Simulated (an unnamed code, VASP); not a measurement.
# GaAs in VASP and in the unnamed code

```
Ga As
1.0
     0.00000    2.76050    2.96503
     2.76050    0.00000    2.96503
     2.76050    2.76050    0.00000
Ga As
1 1
Cartesian
  0.0000 0.0000 0.0000
  1.3802 1.3802 1.4825
```

Change from the starting cell: strained cell.

Alike in both runs: functional PBE; k mesh 10 × 10 × 10; occupations gaussian, width 0.02 eV; no spin polarisation.

The unnamed code relaxed the structure, and its values are those at the end. VASP's run is a single point on that final structure, the one shown.

|  | VASP | unnamed code |
| --- | --- | --- |
| version | VASP 6.6.1 | unnamed code |
| potentials or method | VASP PAW PBE potentials, release 64 (Ga_d, As) | scalar-relativistic, plane waves, PAW |
| plane-wave cutoff (eV) | 500 | 420 |
| valence electrons in the cell | 18 | 28 |

VASP gave:

```
gap on the k mesh at the Fermi level (eV) : 0.32
least direct gap on the mesh (eV)         : 0.32
pressure (GPa)                            : 3.4
```

Problem. Estimate the unnamed code's values.

Solution. gap on the k mesh at the Fermi level (eV): 0.32; least direct gap on the mesh (eV): 0.32; pressure (GPa): 3.2.

VASP's potentials hold 18 valence electrons a cell and the unnamed code's 28, so a difference there can come from the potentials and not from the codes. The unnamed code's warnings: stress scf threshold loose.

Run times:

- unnamed code: 3.3 s of wall time on 4 threads of an AMD EPYC 7R43 (Zen 3), started by `dft run input.yaml --threads 4 --pin off --max-ram 8192MiB --backend cpu --events-out ev --progress --plain --runs-dir out`.

Each run was timed once on a host shared with other jobs, which can slow it. The unnamed code's time covers its whole relaxation. The unnamed code was a development build. These times show the scale of the cost.
